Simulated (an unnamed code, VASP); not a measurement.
# Cs: VASP beside the unnamed code

```
Cs
1.0
     0.15793    4.02730    4.02730
     4.02730    0.15793    4.02730
     4.02730    4.02730    0.15793
Cs
1
Cartesian
  0.0000 0.0000 0.0000
```

Change from the starting cell: equal xy, yz and zx shear strains of +4 %.

Alike in both runs: task single point; functional LDA; k mesh 8 × 8 × 8; occupations fermi-dirac, width 0.08 eV; no spin polarisation.

```csv
,VASP,unnamed code
version,VASP 6.6.1,unnamed code
potentials or method,"VASP PAW LDA potentials, release 64 (Cs_sv), cutoff 520 eV","all-electron LAPW, scalar-relativistic"
```

|  | VASP | unnamed code | unnamed code less VASP |
| --- | --- | --- | --- |
| pressure (GPa) | -0.4 | -0.4 | +0.01 |

LDA's correlation is that of Perdew and Zunger in VASP and of Perdew and Wang (1992) in the unnamed code. The unnamed code ran all-electron here, and VASP with PAW potentials.

Spin-orbit coupling is off throughout.

How long it took:

- unnamed code: 3.2 s of wall time on 1 thread (processor not recorded), started by `dft run input.yaml --threads 1 --pin off --max-ram 2048MiB --backend cpu --events-out ev --progress --plain --runs-dir out`.

Each time is that of a single run on a shared host, so it is rough. A run may also have computed things that aren't shown. The unnamed code was a development build.
